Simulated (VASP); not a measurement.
Set up this calculation in VASP 6.6.1, as the native input.

| Property | Result |
| --- | --- |
| Task | single point |
| Functional | LDA |
| Potentials or basis | VASP PAW LDA potentials, release 64 (Si) |
| Cutoff | 500 eV |
| k mesh | 7 × 7 × 4, shifted |
| Occupations | fermi-dirac, width 0.3 eV |
| Spin | no spin polarisation |
| Dipole correction | no |
| Further INCAR settings | ALGO = Normal; EDIFF = 1e-06; NBANDS = 16 |

The structure of Si lies in POSCAR:

```
Si
1.0
    3.8313170000      0.0000000000      0.0000000000
   -1.9156590000      3.3180180000      0.0000000000
    0.0000000000      0.0000000000      6.3326220000
Si
4
Direct
    0.3333333333      0.6666666667      0.0630090000
    0.6666666667      0.3333333333      0.5630100000
    0.3333333333      0.6666666667      0.4369910000
    0.6666666667      0.3333333333      0.9369900000
```

This isn't the form of Si at room conditions, which is diamond.

The input as run:

INCAR

```
SYSTEM = Si
ALGO     = Normal         ! electronic algorithm
EDIFF    = 1E-6           ! SCF threshold, eV
ENCUT    = 500            ! plane-wave cutoff, eV
GGA      = CA             ! functional
GGA_COMPAT= .False.      
ISIF     = 2              ! what is computed and relaxed
ISMEAR   = -1             ! smearing method
LASPH    = .True.         ! aspherical terms in the spheres
LCHARG   = .True.         ! write CHGCAR
LELF     = .True.         ! ELF
LREAL    = .False.        ! projectors in reciprocal space
LVHAR    = .True.       
LWAVE    = .False.        ! write WAVECAR
NBANDS   = 16             ! bands
NELM     = 120            ! most SCF steps
PREC     = Accurate       ! precision mode
SIGMA    = 0.3            ! smearing width, eV
```

KPOINTS

```
Automatic mesh
0
Gamma
  7 7 4
  0 0 0.5
```

Potentials or basis: VASP PAW LDA potentials, release 64 (Si).

Launch:

```console
$ cat potpaw_LDA.64/Si/POTCAR > POTCAR
$ mpirun -np 1 vasp_std > vasp.out
```

It gave:

| Item | Value |
| --- | --- |
| Pressure | -2.0 GPa |
| Largest force | 0.026 eV/Å |
| Band gap on the k mesh | 0.53 eV (least direct gap 1.08 eV) |

Caveat: so wide a smearing shifts energies and pressures; a shifted mesh leaves out Γ, where band edges can lie.

Run time: 13 s on 1 thread of Intel Xeon 8481C, with other jobs on the host, peak memory 0.15 GiB.
